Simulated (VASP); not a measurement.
Crystal: BN.

```xyz
4
Lattice="3.0956 0.0000 0.0000 0.0000 3.0956 0.0000 0.0000 0.0000 3.9116" Properties=species:S:1:pos:R:3 pbc="T T T"
B     0.0000    1.5478    0.9196
B     1.5478    0.0000    2.9919
N     0.0000    0.0000    0.0000
N     1.5478    1.5478    0.0000
```

- Program: VASP 6.6.1
- Task: relaxation of cell and atoms
- Functional: r2SCAN
- Potentials or basis: VASP PAW PBE potentials, release 64 (B, N)
- Cutoff: 600 eV
- k mesh: 6 × 6 × 4
- Occupations: gaussian, width 0.1 eV
- Spin: no spin polarisation

At the start: pressure -25.6 GPa; volume 9.37 Å³/atom.

Problem. Where does the relaxation end?

Solution. Over 23 steps the energy falls by 1150.9 meV/atom and the volume is 9.52 Å³/atom (+1.6 %); space group P4/nmm (No. 129, to 0.1 Å) before, P4/mmm (No. 123, to 0.1 Å).

Step by step:
| step | energy change (eV) | largest force (eV/Å) | pressure (GPa) | volume (Å³) |
| --- | --- | --- | --- | --- |
| 1 | 0.0000 | 4.9262 | -25.59 | 37.48 |
| 2 | -2.0689 | 2.4448 | 34.88 | 29.88 |
| 3 | -2.0689 | 1.9817 | 43.48 | 29.27 |
| 4 | -3.4882 | 1.4508 | 30.03 | 29.84 |
| 5 | -3.8410 | 0.1361 | -14.29 | 30.21 |
| 6 | -4.2106 | 0.6991 | 1.22 | 30.19 |
| 7 | -4.2138 | 0.7590 | 2.68 | 30.19 |
| 8 | -4.3049 | 0.5630 | 3.63 | 30.56 |
| 9 | -4.4768 | 0.1249 | 5.09 | 31.68 |
| 10 | -4.4578 | 0.6363 | 8.43 | 33.85 |
| 11 | -4.5242 | 0.1263 | 6.86 | 32.63 |
| 12 | -4.5135 | 0.2429 | -7.54 | 35.08 |
| 13 | -4.5439 | 0.1724 | -0.16 | 33.69 |
| 14 | -4.5649 | 0.1752 | 0.03 | 34.46 |
| 15 | -4.5895 | 0.1797 | 0.51 | 36.22 |
| 16 | -4.5930 | 0.1790 | 0.52 | 37.04 |
| 17 | -4.5934 | 0.1786 | 0.55 | 37.39 |
| 18 | -4.5958 | 0.1267 | -2.30 | 37.98 |
| 19 | -4.5962 | 0.1413 | -1.51 | 37.81 |
| 20 | -4.5985 | 0.1172 | -1.26 | 37.86 |
| 21 | -4.6027 | 0.0491 | -0.49 | 38.00 |
| 22 | -4.5996 | 0.0821 | 0.98 | 38.27 |
| 23 | -4.6034 | 0.0104 | -0.03 | 38.08 |

Final structure:
```
B N
1.0
     3.20924    0.00000    0.00000
     0.00000    3.20924    0.00000
     0.00000    0.00000    3.69713
B N
2 2
Direct
  0.00000 0.50000 0.99901
  0.50000 0.00000 0.00099
  0.00000 0.00000 0.00000
  0.50000 0.50000 0.00000
```

Caveat: the k points lie up to 0.42 Å⁻¹ apart in the final cell, too coarse for converged energies and pressures of a metal; the PAW data sets were made with another functional, which shifts forces and pressure a little.

The r2SCAN cell relaxation behind this (4 atoms in its input) took 8.4 min of wall time on one MPI rank of Intel Xeon 6975P-C (Granite Rapids). Launch command: `mpirun -np 1 vasp_std > vasp.out`. The host was shared, so the time is rough.
